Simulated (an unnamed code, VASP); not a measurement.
# Two plane-wave programs on SnO2

```xyz
3
Lattice="1.6491 0.9521 3.8607 -1.6491 0.9521 3.8607 0.0000 -1.9042 3.8607" Properties=species:S:1:pos:R:3 pbc="T T T"
Sn    0.0000    0.0000    5.7910
O     0.0000    0.0000    2.8398
O     0.0000    0.0000    8.7423
```

Alike in both runs: task single point; functional LDA; k mesh 12 × 12 × 12; occupations gaussian, width 0.05 eV; no spin polarisation.

|  | VASP | unnamed code |
| --- | --- | --- |
| version | VASP 6.6.1 | unnamed code |
| potentials or method | VASP PAW LDA potentials, release 64 (Sn_d, O) | scalar-relativistic, plane waves, PAW |
| plane-wave cutoff (eV) | 520 | 420 |
| valence electrons in the cell | 26 | 26 |

|  | VASP | unnamed code | unnamed code less VASP |
| --- | --- | --- | --- |
| gap on the k mesh at the Fermi level (eV) | 0.98 | 0.97 | -0.012 |
| least direct gap on the mesh (eV) | 0.98 | 0.97 | -0.012 |
| pressure (GPa) | -4.7 | -5.5 | -0.82 |
| traceless stress, the component that is largest in VASP (GPa) | 3.92 | 4.63 | +0.709 |
| rms of the force components (eV/Å) | 0.057 | 0.031 | -0.0258 |

LDA's correlation is that of Perdew and Zunger in VASP and of Perdew and Wang (1992) in the unnamed code. Atom by atom the forces differ by 0.026 eV/Å (rms over components).

Time and hardware:

- unnamed code: 5.7 s of wall time on 1 thread of an Arm Neoverse V2, started by `dft run input.yaml --threads 1 --pin off --max-ram 2560MiB --backend cpu --events-out ev --progress --plain --runs-dir out`.

Each run was timed once on a shared host, so it is rough. A time includes anything else that the run computed. The unnamed code was a development build. These times show the scale of the cost.
